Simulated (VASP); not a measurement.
Runs of VASP 6.6.1 on TbBOs. The structure is that of space group P4/mmm (No. 123), or close to it. The cells are those of the table. The cell was generated, and may not be a known phase.

| task | spin | cell | k mesh | gap on the mesh (eV) | pressure (GPa) | relaxed volume (Å³/atom) |
| --- | --- | --- | --- | --- | --- | --- |
| relaxation of cell and atoms | off | relaxed from a = 3.036, b = 3.036, c = 5.127 Å, 3 atoms | 6 × 6 × 4 | none | 0.0 | 15.94 |
| single point | collinear | a = 3.026, b = 3.026, c = 5.196 Å, 3 atoms | 6 × 6 × 4 | none | 0.8 | - |
| single point | off | a = 3.030, b = 3.030, c = 5.181 Å, 3 atoms | 16 × 16 × 10 | none | 0.7 | - |
| single point | off | a = 3.026, b = 3.026, c = 5.196 Å, 3 atoms | 6 × 6 × 4 | none | 0.8 | - |
| relaxation of cell and atoms | off | relaxed from a = 3.982, b = 3.982, c = 2.279 Å, 3 atoms | 4 × 4 × 8 | none | -0.1 | (a) |

Alike in all rows: level PBE; potentials or basis VASP PAW PBE potentials, release 64 (Tb_3, B, Os), 4f in core; cutoff (eV) 600; smearing gaussian 0.1 eV.

Question: Fill in the values left out.

Answer: (a) 15.06.

Caveats: some runs use coarse meshes; spin-orbit coupling is left out, which moves the levels of the heavy elements; the 4f electrons are frozen in the core, so they carry no moment and show no levels; the magnetic or orbital state may not be the lowest (at least some runs); the moments typed at the start vanished in this run (at least some runs); the volume moved by over 15 % at a fixed basis, so the end points are rough (at least some runs).

A k mesh can miss the band edges, and the runs leave out spin-orbit coupling on Os, Tb.

A gap of «none» marks levels without a gap at the run's occupations.

Wall times with 3 atoms in the input: PBE single point (3 runs), 14 to 99 s each; PBE cell relaxation (2 runs), 44 s to 2.4 min each. They ran on one MPI rank of Intel Xeon 6975P-C (Granite Rapids). Launch command: `mpirun -np 1 vasp_std > vasp.out`. Each time covers all that its run computed. The hosts were shared, so the times are rough.
